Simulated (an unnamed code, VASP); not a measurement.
# Two plane-wave programs on Tl

```
Tl
1.0
    -1.89611    1.89611    1.89611
     1.89611   -1.89611    1.89611
     1.89611    1.89611   -1.89611
Tl
1
Direct
  0.00000 0.00000 0.00000
```

Alike in both runs: task relaxation of cell and atoms; functional LDA; k mesh 14 × 14 × 14; occupations fermi-dirac, width 0.1 eV; no spin polarisation.

```csv
,VASP,unnamed code
version,VASP 6.6.1,unnamed code
potentials or method,"VASP PAW LDA potentials, release 64 (Tl_d)","PAW with the unnamed code's default frozen-core files, scalar-relativistic"
plane-wave cutoff (eV),600,420
valence electrons in the cell,13,13
```

|  | VASP | unnamed code | unnamed code less VASP |
| --- | --- | --- | --- |
| relaxed volume (Å³/atom) | 27.35 | 27.27 | -0.080 |
| relaxed length of the cell vector where the two differ most in proportion (Å) | 3.287 | 3.284 | -0.0032 |

LDA's correlation is that of Perdew and Zunger in VASP and of Perdew and Wang (1992) in the unnamed code.

Neither program's run includes spin-orbit coupling.

Cost of the runs:

- unnamed code: 3.7 s of wall time on 1 thread of an Arm Neoverse V1, started by `dft run input.yaml --threads 1 --pin off --max-ram 2048MiB --backend cpu --events-out ev --progress --plain --runs-dir out`.

Each run was timed once on a shared host, so it is rough. The unnamed code's time covers its whole relaxation, of 2 steps. The unnamed code was a development build. These times show the scale of the cost.
